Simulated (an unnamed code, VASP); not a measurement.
One calculation of As, two programs

```
CELL_PARAMETERS angstrom
0.00000 2.74249 4.35255
1.92373 0.00000 4.35255
1.92373 2.74249 0.00000
ATOMIC_POSITIONS crystal
As 0.08710 0.08710 0.91290
As 0.91290 0.91290 0.08710
```

Alike in both runs: task relaxation of cell and atoms; functional PBE; k mesh 6 × 6 × 6; occupations gaussian, width 0.1 eV; no spin polarisation.

```csv
,VASP,unnamed code
version,VASP 6.6.1,unnamed code
potentials or method,"VASP PAW PBE potentials, release 64 (As_d)","scalar-relativistic, plane waves, PAW"
plane-wave cutoff (eV),510,420
valence electrons in the cell,30,30
```

|  | VASP | unnamed code | unnamed code less VASP |
| --- | --- | --- | --- |
| gap on the k mesh at the Fermi level, each at its own relaxed structure (eV) | none | none | - |
| relaxed volume (Å³/atom) | 23.20 | 21.73 | -1.465 |
| relaxed length of the cell vector where the two differ most in proportion (Å) | 3.057 | 2.736 | -0.3208 |

A gap of «none» marks a metal or a gap that the smearing closes. One of these differences is far larger than is usual between the two programs; its cause wasn't traced.
